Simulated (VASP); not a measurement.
The system is Fe.

```
CELL_PARAMETERS angstrom
-1.43325 1.43325 1.43325
1.43325 -1.43325 1.43325
1.43325 1.43325 -1.43325
ATOMIC_POSITIONS crystal
Fe 0.00000 0.00000 0.00000
```

| Property | Result |
| --- | --- |
| Program | VASP 6.6.1 |
| Task | relaxation of cell and atoms |
| Functional | BLYP |
| Potentials or basis | VASP PAW PBE potentials, release 64 (Fe) |
| Cutoff | 600 eV |
| k mesh | 15 × 15 × 15 |
| Occupations | fermi-dirac, width 0.1 eV |
| Spin | no spin polarisation |

At the start: pressure -13.9 GPa; volume 11.78 Å³/atom.

Question: How do energy, volume and symmetry change on relaxing?

Answer: Over 4 steps the energy falls by 37.5 meV/atom and the volume is 10.97 Å³/atom (-6.9 %); space group Im-3m (No. 229, to 0.05 Å).

Step by step:
```tsv
step	energy change (eV)	largest force (eV/Å)	pressure (GPa)	volume (Å³)
1	0.0000	0.0000	-13.88	11.78
2	0.0178	0.0000	22.57	10.12
3	-0.0375	0.0000	-0.28	10.98
4	-0.0375	0.0000	0.04	10.97
```

Final structure:
```yaml
crystal:
  lattice:
    - [-1.39963, 1.39963, 1.39963]
    - [1.39963, -1.39963, 1.39963]
    - [1.39963, 1.39963, -1.39963]
  atoms:
    - { symbol: Fe, position: [0.00000, 0.00000, 0.00000] }
```

Caveat: the PAW data sets were made with another functional, which shifts forces and pressure a little; the run has no spin polarisation.

Run time: the BLYP cell relaxation behind this took 58 s of wall time on one MPI rank of AMD EPYC 7R13. Command: `mpirun -np 1 vasp_std > vasp.out`. The host was shared with other jobs, which can slow a run.
